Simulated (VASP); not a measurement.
# PW7S16 (a cell with a defect): electric field gradients with PBE

System: PW7S16 (a cell with a defect).

```
P W S
1.0
     6.36000    0.00000    0.00000
    -3.18000    5.50792    0.00000
     0.00000    0.00000   12.50000
P W S
1 7 16
Direct
  0.16667 0.33333 0.25000
  0.16667 0.83333 0.25000
  0.66667 0.33333 0.25000
  0.66667 0.83333 0.25000
  0.33333 0.16667 0.75000
  0.33333 0.66667 0.75000
  0.83333 0.16667 0.75000
  0.83333 0.66667 0.75000
  0.16667 0.33333 0.62500
  0.16667 0.83333 0.62500
  0.66667 0.33333 0.62500
  0.66667 0.83333 0.62500
  0.33333 0.16667 0.12500
  0.33333 0.66667 0.12500
  0.83333 0.16667 0.12500
  0.83333 0.66667 0.12500
  0.16667 0.33333 0.87500
  0.16667 0.83333 0.87500
  0.66667 0.33333 0.87500
  0.66667 0.83333 0.87500
  0.33333 0.16667 0.37500
  0.33333 0.66667 0.37500
  0.83333 0.16667 0.37500
  0.83333 0.66667 0.37500
```

- Program: VASP 6.6.1
- Task: electric field gradients
- Functional: PBE
- Potentials or basis: VASP PAW PBE potentials, release 64 (P, W_sv, S)
- Cutoff: 520 eV
- k mesh: 4 × 4 × 2
- Occupations: fermi-dirac, width 0.01 eV
- Spin: no spin polarisation
- Dipole correction: no
- Charge: 1
- Further INCAR settings: LREAL = Auto; ALGO = Normal; EDIFF = 1e-08; NBANDS = 118; NELECT = 198.0

```
Largest force                           : 0.727 eV/Å
Largest electric field gradient by atom : P -13.8; W -218.8, -146.9, -143.7 (each value once); S -42.8, -40.9, +44.8, -56.5 (each value once) V/Å²
```

Forces on the atoms (eV/Å):
```
P    0.000  0.000  0.000
W    0.629  0.363  0.000
W    0.000 -0.727  0.000
W   -0.629  0.363  0.000
W   -0.020  0.012  0.000
W    0.000 -0.024  0.000
W    0.020  0.012  0.000
W    0.000  0.000  0.000
S    0.000  0.000  0.019
S    0.004  0.003 -0.019
S    0.000 -0.005 -0.019
S   -0.004  0.003 -0.019
S   -0.039  0.023  0.689
S    0.000 -0.046  0.689
S    0.039  0.023  0.689
S    0.000  0.000 -0.031
S    0.000  0.000 -0.019
S    0.004  0.003  0.019
S    0.000 -0.005  0.019
S   -0.004  0.003  0.019
S   -0.039  0.023 -0.689
S    0.000 -0.046 -0.689
S    0.039  0.023 -0.689
S    0.000  0.000  0.031
```

Levels at points of the mesh, in eV from the Fermi level:
| k point | band 96 | band 97 | band 98 | band 99 | band 100 | band 101 | band 102 | band 103 |
| --- | --- | --- | --- | --- | --- | --- | --- | --- |
| (0.00, 0.00, 0.00) | -0.61 | -0.61 | -0.35 | -0.35 | 0.06 | 1.31 | 2.66 | 2.67 |
| (0.50, 0.00, 0.00) | -0.79 | -0.58 | -0.57 | 0.03 | 0.24 | 0.98 | 1.96 | 2.05 |
| (0.00, 0.00, 0.50) | -0.62 | -0.55 | -0.35 | -0.35 | 0.29 | 1.29 | 2.66 | 2.67 |
| (0.50, 0.00, 0.50) | -0.79 | -0.57 | -0.57 | 0.03 | 0.28 | 1.04 | 1.98 | 2.31 |

Electric field gradients, principal values (V/Å²):
```
atom    least   middle  greatest (by size)
 1 P    6.875    6.876             -13.751
 2 W  106.839  111.926            -218.765
 3 W  106.839  111.926            -218.765
 4 W  106.839  111.926            -218.764
 5 W   73.121   73.816            -146.937
 6 W   73.121   73.816            -146.937
 7 W   73.121   73.816            -146.937
 8 W   71.870   71.870            -143.740
 9 S   21.421   21.423             -42.844
10 S   20.351   20.522             -40.872
11 S   20.351   20.522             -40.872
12 S   20.352   20.521             -40.872
13 S   -0.572  -44.271              44.843
14 S   -0.572  -44.271              44.844
15 S   -0.572  -44.271              44.844
16 S   28.252   28.253             -56.505
17 S   21.421   21.423             -42.844
18 S   20.351   20.522             -40.872
19 S   20.351   20.522             -40.872
20 S   20.352   20.521             -40.872
21 S   -0.572  -44.271              44.843
22 S   -0.572  -44.271              44.844
23 S   -0.572  -44.271              44.844
24 S   28.252   28.253             -56.505
```

Wall time 4.3 min on 1 × NVIDIA H100 80GB with 1 thread of AMD EPYC 7R13 Processor (Zen 3) (shared host), peak memory 1.6 GiB.

Caveat: the cell carries a net charge on a neutralising background, which shifts energy and pressure; the cell is charged against a uniform background, so pressure and absolute levels hang on convention; without QUAD_EFG the Cq values of the log hold for a quadrupole moment of 1 mb, not for the nuclei; spin-orbit coupling is left out, which moves the levels of the heavy elements.
